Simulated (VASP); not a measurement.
# Cs (Fm-3m) in VASP: single point with PBEsol

Aim: the single point of Cs with PBEsol.

Program: VASP 6.6.1. These are calculated values, not measurements. Logs are shortened: lines on timing, memory, paths and dates and some standing lists are left out, and cuts for length are marked.

## Step 1: The cell of the first run

It takes space group Fm-3m (No. 225, cubic). The conventional cell has a = 7.549 Å, b = 7.549 Å, c = 7.549 Å, α = 90.00°, β = 90.00°, γ = 90.00°.

This isn't the form of Cs at room conditions, which is bcc.

## Step 2: Single point, PBEsol

INCAR reads:

```
SYSTEM = Cs
ALGO = Normal ; EDIFF = 1E-6
ENCUT = 500 ; GGA = PS
GGA_COMPAT = .FALSE. ; ISIF = 2
ISMEAR = 0 ; LASPH = .TRUE.
LCHARG = .FALSE. ; LREAL = .FALSE.
LWAVE = .FALSE. ; NBANDS = 10
NELM = 120 ; PREC = Accurate
SIGMA = 0.05
```

KPOINTS reads:

```
k-points
0
G
  5 5 5
  0 0 0
```

POSCAR reads:

```
Cs
1.0
    0.0000000000      3.7745431198      3.7745431198
    3.7745431198      0.0000000000      3.7745431198
    3.7745431198      3.7745431198      0.0000000000
Cs
1
Direct
    0.0000000000      0.0000000000      0.0000000000
```

Potentials or basis: VASP PAW PBE potentials, release 64 (Cs_sv).

The run is started by

```sh
$ cat potpaw_PBE.64/Cs_sv/POTCAR > POTCAR
$ mpirun -np 1 vasp_std > vasp.out
```

OUTCAR:

```text
SYSTEM = Cs
   EDIFF = 1E-6
   ENCUT = 500
   GGA = PS
   ISIF = 2
   ISMEAR = 0
   LASPH = .TRUE.
   LREAL = .FALSE.
   NELM = 120
   PREC = Accurate

 ion  position               nearest neighbor table
   1  0.000  0.000  0.000-

  LATTYP: Found a face centered cubic cell.
 ALAT       =     7.5490862396

  Lattice vectors:

 A1 = (   0.0000000000,   3.7745431198,   3.7745431198)
 A2 = (   3.7745431198,   0.0000000000,   3.7745431198)
 A3 = (   3.7745431198,   3.7745431198,   0.0000000000)

Analysis of symmetry for initial positions (statically):
=====================================================================
 Subroutine PRICEL returns:
 Original cell was already a primitive cell.

 Routine SETGRP: Setting up the symmetry group for a
 face centered cubic supercell.

 Subroutine GETGRP returns: Found 48 space group operations
 (whereof 48 operations were pure point group operations)
 out of a pool of 48 trial point group operations.

The static configuration has the point symmetry O_h .

Analysis of symmetry for dynamics (positions and initial velocities):
=====================================================================
 Subroutine PRICEL returns:
 Original cell was already a primitive cell.

 Routine SETGRP: Setting up the symmetry group for a
 face centered cubic supercell.

 Subroutine GETGRP returns: Found 48 space group operations
 (whereof 48 operations were pure point group operations)
 out of a pool of 48 trial point group operations.

The dynamic configuration has the point symmetry O_h .

 Subroutine INISYM returns: Found 48 space group operations
 (whereof 48 operations are pure point group operations),
 and found     1 'primitive' translations

----------------------------------------------------------------------------------------

                                     Primitive cell

  volume of cell :     107.5532

  direct lattice vectors                    reciprocal lattice vectors
     0.000000000  3.774543120  3.774543120    -0.132466363  0.132466363  0.132466363
     3.774543120  0.000000000  3.774543120     0.132466363 -0.132466363  0.132466363
     3.774543120  3.774543120  0.000000000     0.132466363  0.132466363 -0.132466363

  length of vectors
     5.338010072  5.338010072  5.338010072     0.229438471  0.229438471  0.229438471

  position of ions in fractional coordinates (direct lattice)
     0.000000000  0.000000000  0.000000000

  ion indices of the primitive-cell ions
[... 63 lines left out ...]
   IBRION =     -1    ionic relax: 0-MD 1-quasi-New 2-CG
   NFREE  =      0    steps in history (QN), initial steepest desc. (CG)
   ISIF   =      2    stress and relaxation
   ISYM   =      2    0-nonsym 1-usesym 2-fastsym
   POTIM  = 0.5000    time-step for ionic-motion
   TEBEG  =    0.0;   TEEND  =   0.0 temperature during run
   PSTRESS=    0.0 pullay stress
   NELECT =       9.0000    total number of electrons
   NUPDOWN=      -1.0000    fix difference up-down
   EMIN   =  10.00;   EMAX   =-10.00  energy-range for DOS
   EFERMI =   0.00;   METHOD = LEGACY
   ISMEAR =     0;   SIGMA  =   0.05  broadening in eV -4-tet -1-fermi 0-gaus
   EFERMI_NEDOS =   21; number of points for ismear=-14 and -15
   IALGO  =     38    algorithm
   IMIX   =      4    mixing-type and parameters
     AMIX     =   0.40;   BMIX     =  1.00
     AMIX_MAG =   1.60;   BMIX_MAG =  1.00
  volume/ion in A,a.u.               =     107.55       725.80
  Fermi-wavevector in a.u.,A,eV,Ry     =   0.716058  1.353153  6.976230  0.512738
  Thomas-Fermi vector in A             =   1.804379
   LORBIT       =      0    0 simple, 1 ext, 2 COOP (PROOUT), +10 PAW based schemes
   GGA     = PS    functional components
   LHFCALC =     F    Hartree Fock is set to
   AEXX    =    0.0000 exact exchange contribution
   IVDW    =     0    specifies the selected vdW correction
   LEPSILON=     F    determine dielectric tensor
   LRPA    =     F    only Hartree local field effects (RPA)
 non-spin polarized calculation
 Gauss-broadening in eV      SIGMA  =   0.05
  energy-cutoff  :      500.00
  volume of cell :      107.55
 maximum number of plane-waves:      2750
   NGX = 19   NGY = 19   NGZ = 19

 number of electron       9.0000002 magnetization

 Free energy of the ion-electron system (eV)
  ---------------------------------------------------
  ext. energy  EPLUGINS =         0.00000000
  ---------------------------------------------------
  free energy    TOTEN  =        -0.96787929 eV

  energy without entropy =       -0.96655488  energy(sigma->0) =       -0.96721709

 E-fermi :   0.5433     XC(G=0):  -5.6547

 val. band max:        0.5358357011   @ k =   0.4000   0.4000   0.0000
 cond. band min:       0.8377430555   @ k =  -0.4000   0.2000   0.0000
 fundamental gap:      0.3019073544
 Fermi energy:         0.5432754684

 k-point     1 :       0.0000    0.0000    0.0000
  band No.  band energies     occupation
      1     -23.2678      2.00000
      2      -9.9772      2.00000
      3      -9.9772      2.00000
      4      -9.9772      2.00000
      5      -1.2138      2.00000
      6       3.0325      0.00000
      7       3.0325      0.00000
      8       3.0325      0.00000
      9       4.1958      0.00000
     10       4.1958      0.00000
[... 105 lines left out ...]
 k-point    10 :      -0.4000    0.4000    0.2000
  band No.  band energies     occupation
      1     -23.2573      2.00000
      2     -10.1071      2.00000
      3     -10.0671      2.00000
      4     -10.0289      2.00000
      5       0.9862      0.00000
      6       1.7464      0.00000
      7       1.7929      0.00000
      8       3.1963      0.00000
      9       4.5256      0.00000
     10       4.7650      0.00000

------------------------ aborting loop because EDIFF is reached ----------------------------------------

  FORCE on cell =-STRESS in cart. coord.  units (eV):
  Direction    XX          YY          ZZ          XY          YZ          ZX
  --------------------------------------------------------------------------------------
  -------------------------------------------------------------------------------------
  Total       -0.0012679     -0.0012679     -0.0012679     -0.0000000      0.0000000      0.0000000
  in kB       -0.0188873     -0.0188873     -0.0188873     -0.0000000      0.0000000      0.0000000
  external PRESSURE =      -0.0188873 kB  Pullay stress =       0.0000000 kB

 VOLUME and BASIS-vectors are now :
 -----------------------------------------------------------------------------
  energy-cutoff  :      500.00
  volume of cell :      107.55
      direct lattice vectors                 reciprocal lattice vectors
     0.000000000  3.774543120  3.774543120    -0.132466363  0.132466363  0.132466363
     3.774543120  0.000000000  3.774543120     0.132466363 -0.132466363  0.132466363
     3.774543120  3.774543120  0.000000000     0.132466363  0.132466363 -0.132466363

 POSITION                                       TOTAL-FORCE (eV/Angst)
 -----------------------------------------------------------------------------------
      0.00000      0.00000      0.00000         0.000000      0.000000      0.000000
 -----------------------------------------------------------------------------------
    total drift:                               -0.000000     -0.000000     -0.000000

  FREE ENERGIE OF THE ION-ELECTRON SYSTEM (eV)
  ---------------------------------------------------
  free  energy   TOTEN  =        -0.9678792902 eV

  energy  without entropy=       -0.9665548846  energy(sigma->0) =       -0.96721709
```

Run time: 10 s. Hardware: 1 thread of Intel Xeon 8481C, shared host; peak memory 0.22 GiB.

What came out:

| Quantity | Value |
| --- | --- |
| Free energy | -0.9679 eV |
| Pressure | 0.0 GPa |
| Band gap on the k mesh | zero (an odd number of electrons rules out a gap without spin polarisation) |

Caveat: the PAW data sets were made with another functional, which shifts forces and pressure a little; spin-orbit coupling is left out, which moves the levels of the heavy elements.

The gap in the log of VASP goes by the Fermi energy; the results here count the filled bands.